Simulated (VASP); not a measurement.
Write the native input for VASP 6.6.1 that does the following.

```
Task                   : single point
Functional             : PBE
Potentials or basis    : VASP PAW PBE potentials, release 64 (Cd, Te, H)
Cutoff                 : 520 eV
k mesh                 : 1 × 1 × 7
Occupations            : gaussian, width 0.05 eV
Spin                   : no spin polarisation
Dipole correction      : no
Further INCAR settings : LREAL = Auto; ALGO = Normal; EDIFF = 1e-06; NBANDS = 66
```

The structure of CdTeH2 lies in POSCAR:

```
CdTeH2
1.0
   18.8000000000      0.0000000000      0.0000000000
    0.0000000000     19.5000000000      0.0000000000
    0.0000000000      0.0000000000      4.6791895172
Cd Te H
5 5 10
Direct
    0.5622232649      0.5418269053      0.0000000000
    0.4377767351      0.7115031432      0.5000000000
    0.4377767351      0.3721506675      0.5000000000
    0.6866697946      0.3721506675      0.5000000000
    0.3133302054      0.5418269053      0.0000000000
    0.5622232649      0.6266650243      0.5000000000
    0.5622232649      0.2873125486      0.5000000000
    0.6866697946      0.4569887864      0.0000000000
    0.4377767351      0.4569887864      0.0000000000
    0.3133302054      0.6266650243      0.5000000000
    0.6343181757      0.6758138164      0.5000000000
    0.5622232649      0.2381637564      0.2103378012
    0.5622232649      0.2381637564      0.7896621988
    0.4377767351      0.7618362436      0.7966420109
    0.4377767351      0.7618362436      0.2033579891
    0.3639445975      0.3218175671      0.5000000000
    0.7587647054      0.5061375786      0.0000000000
    0.7605019322      0.3218175671      0.5000000000
    0.2394980678      0.4914938049      0.0000000000
    0.2412352946      0.6758138164      0.5000000000
```

The input as run:

INCAR

```
  PREC = Accurate
  ENCUT = 520
  EDIFF = 1E-6
  ISMEAR = 0
  SIGMA = 0.05
  LREAL = Auto
  LASPH = T
  NELM = 60
  ALGO = Normal
  ISIF = 2
  LWAVE = F
  LCHARG = T
  GGA = PE
  LELF = T
  LVHAR = T
  NBANDS = 66
```

KPOINTS

```
Automatic mesh
0
Gamma
  1 1 7
```

Potentials or basis: VASP PAW PBE potentials, release 64 (Cd, Te, H).

Launch:

```bash
$ cat potpaw_PBE.64/Cd/POTCAR potpaw_PBE.64/Te/POTCAR potpaw_PBE.64/H/POTCAR > POTCAR
$ mpirun -np 1 vasp_std > vasp.out
```

It gave:

* Largest force: 1.328 eV/Å
* Band gap on the k mesh: 0.04 eV

Caveat: spin-orbit coupling is left out, which moves the levels of the heavy elements.

It took 17 min on 1 thread of AMD EPYC 9R45 96-Core Processor (Zen 5) (shared host), peak memory 1.5 GiB.
